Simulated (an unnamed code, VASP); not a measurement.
**One calculation of Sn3O, two programs**

```
Sn O
1.0
     4.79601    0.00000    0.00000
    -2.39800    4.15346    0.00000
     0.00000    0.00000    4.42699
Sn O
6 2
Direct
  0.33330 0.00000 0.00000
  0.33330 0.33330 0.50000
  0.00000 0.33330 0.00000
  0.66670 0.00000 0.50000
  0.66670 0.66670 0.00000
  0.00000 0.66670 0.50000
  0.33333 0.66667 0.25000
  0.66667 0.33333 0.75000
```

Alike in both runs: task relaxation of cell and atoms; functional PBEsol; k mesh 6 × 6 × 4; occupations gaussian, width 0.1 eV; no spin polarisation.

|  | VASP | unnamed code |
| --- | --- | --- |
| version | VASP 6.6.1 | unnamed code |
| potentials or method | VASP PAW PBE potentials, release 64 (Sn_d, O), cutoff 600 eV | scalar-relativistic, plane waves, PAW |
| valence electrons in the cell | 96 | 96 |

|  | VASP | unnamed code | unnamed code less VASP |
| --- | --- | --- | --- |
| gap on the k mesh at the Fermi level, each at its own relaxed structure (eV) | none | none | - |
| relaxed volume (Å³/atom) | 21.07 | 21.58 | +0.503 |
| relaxed cell length with the largest relative difference (Å) | 5.475 | 5.599 | +0.1236 |

VASP's potentials were made for PBE, not for PBEsol. A gap of «none» marks a metal or a gap that the smearing closes.

Noted on VASP's run: the volume moved by over 15 %.

Cost of the runs:

- unnamed code: 76 s of wall time on 2 threads of an Intel Xeon Platinum 8375C (Ice Lake), started by `dft run input.yaml --threads 2 --pin off --max-ram 6144MiB --backend cpu --events-out ev --progress --plain --runs-dir out`.

Each run was timed once on a host shared with other jobs, which can slow it. The unnamed code's time covers its whole relaxation, of 12 steps. The unnamed code was a development build.
